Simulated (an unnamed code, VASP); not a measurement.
## Two plane-wave programs on MgCd2TeSe2

```xyz
6
Lattice="4.0092 0.0000 0.0000 0.0000 4.0092 0.0000 0.0000 0.0000 12.1353" Properties=species:S:1:pos:R:3 pbc="T T T"
Mg    2.0046    2.0046    6.0677
Cd    0.0000    0.0000    2.9784
Cd    0.0000    0.0000    9.1570
Te    0.0000    0.0000    0.0000
Se    2.0046    2.0046    0.0000
Se    0.0000    0.0000    6.0677
```

Alike in both runs: functional PBE; k mesh 4 × 4 × 2; occupations gaussian, width 0.1 eV; no spin polarisation.

The unnamed code relaxed the structure, and its values are those at the end. VASP's run is a single point on that final structure, the one shown.

|  | VASP | unnamed code |
| --- | --- | --- |
| version | VASP 6.6.1 | unnamed code |
| potentials or method | VASP PAW PBE potentials, release 64 (Mg, Cd, Te, Se) | scalar-relativistic, plane waves, PAW |
| plane-wave cutoff (eV) | 520 | 420 |
| valence electrons in the cell | 44 | 98 |

```csv
,VASP,unnamed code,unnamed code less VASP
gap on the k mesh at the Fermi level (eV),none,none,-
pressure (GPa),0.0,0.0,-0.01
rms of the force components (eV/Å),0.012,0.010,-0.0023
```

A gap of «none» marks a metal or a gap that the smearing closes. VASP's potentials hold 44 valence electrons a cell and the unnamed code's 98, so a difference there can come from the potentials and not from the codes.

The k mesh is coarse, so the values compare programs but aren't converged. Spin-orbit coupling is off throughout.

Run times:

|  | unnamed code | VASP |
| --- | --- | --- |
| wall time | 106 s | not given |
| run on | 1 thread | 1 core |
| processor | Arm Neoverse V2 | AMD EPYC 9R45 (Zen 5) |
| launch command | `dft run input.yaml --threads 1 --pin off --max-ram 2560MiB --backend cpu --events-out ev --progress --plain --runs-dir out` | `mpirun -np 1 vasp_std > vasp.out` |

Each time is that of a single run on a host shared with other jobs, which can slow it. The unnamed code's time covers its whole relaxation, of 13 steps. The unnamed code was a development build. These times show the scale of the cost.
